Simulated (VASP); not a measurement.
Input of a VASP 6.6.1 run:

INCAR

```
SYSTEM = Te
  PREC = Accurate
  ENCUT = 500
  EDIFF = 1E-6
  ISMEAR = -1
  SIGMA = 0.02
  LREAL = .FALSE.
  LASPH = .TRUE.
  NELM = 120
  ALGO = Normal
  ISIF = 2
  LWAVE = .FALSE.
  LCHARG = .TRUE.
  GGA = CA
  LELF = .TRUE.
  LVHAR = .TRUE.
  NBANDS = 9
  GGA_COMPAT = .FALSE.
```

The input KPOINTS:

```
Automatic mesh
0
G
  4 4 4
  0 0 0
```

Contents of POSCAR:

```
Te
1.0
    2.3059000000      1.3313100000      1.6909500000
   -2.3059000000      1.3313100000      1.6909500000
    0.0000000000     -2.6626300000      1.6909500000
Te
1
Direct
    0.5000000000      0.5000000000      0.5000000000
```

Potentials or basis: VASP PAW LDA potentials, release 64 (Te).

The run is started by

```sh
$ cat potpaw_LDA.64/Te/POTCAR > POTCAR
$ mpirun -np 1 vasp_std > vasp.out
```

Problem. What does it give for the pressure?

Solution. -2.5 GPa.

Problem. Estimate the band gap on the k mesh.

Solution. Zero (bands 3 and 4 overlap by 4.90 eV).

Stress tensor (GPa, compression positive):
```
-3.13  0.00  0.00
 0.00 -3.13  0.00
 0.00  0.00 -1.34
```

Caveat: the k points lie up to 0.50 Å⁻¹ apart, too coarse for converged energies and pressures of a metal; spin-orbit coupling is left out, which moves the levels of the heavy elements.

Time and hardware: the LDA single point behind this took 2.9 s of wall time on one MPI rank of Intel Xeon 8481C. The host was shared, so the time is rough.
